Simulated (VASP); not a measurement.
The system is Al4N3.

```
Al N
1.0
     4.22756    0.00000    0.00000
     0.00000    4.22756    0.00000
     0.00000    0.00000    4.22756
Al N
4 3
Cartesian
  2.1138 2.1138 2.1138
  2.1138 0.0000 0.0000
  0.0000 2.1138 0.0000
  0.0000 0.0000 2.1138
  2.1138 2.1138 0.0000
  0.0000 2.1138 2.1138
  2.1138 0.0000 2.1138
```

The cell was generated, and may not be a known phase.

```yaml
Program: VASP 6.6.1
Task: relaxation of cell and atoms
Functional: PBE
Potentials_or_basis: VASP PAW PBE potentials, release 64 (Al, N)
Cutoff: 600 eV
k_mesh: 4 × 4 × 4
Occupations: gaussian, width 0.2 eV
Spin: no spin polarisation
```

At the start: pressure -13.8 GPa; volume 10.79 Å³/atom.

**Question.** How do energy, volume and symmetry change on relaxing?

**Answer.** Over 3 steps the energy falls by 44.6 meV/atom and the volume is 9.83 Å³/atom (-8.9 %); space group Pm-3m (No. 221, to 0.1 Å) before and after.

The path:
| step | energy change (eV) | largest force (eV/Å) | pressure (GPa) | volume (Å³) |
| --- | --- | --- | --- | --- |
| 1 | 0.0000 | 0.0000 | -13.76 | 75.56 |
| 2 | -0.2372 | 0.0000 | 8.33 | 65.86 |
| 3 | -0.3124 | 0.0000 | 0.09 | 68.82 |

Final structure:
```
Al N
1.0
     4.09798    0.00000    0.00000
     0.00000    4.09798    0.00000
     0.00000    0.00000    4.09798
Al N
4 3
Direct
  0.50000 0.50000 0.50000
  0.50000 0.00000 0.00000
  0.00000 0.50000 0.00000
  0.00000 0.00000 0.50000
  0.50000 0.50000 0.00000
  0.00000 0.50000 0.50000
  0.50000 0.00000 0.50000
```

Caveat: the k points lie up to 0.38 Å⁻¹ apart in the final cell, too coarse for converged energies and pressures of a metal; an odd number of electrons without spin polarisation forces a metal; a magnetic or distorted state may lie lower.

The PBE cell relaxation behind this (7 atoms in its input) took 64 s on one MPI rank of Intel Xeon 8481C. Launch command: `mpirun -np 1 vasp_std > vasp.out`. The host was shared with other jobs.
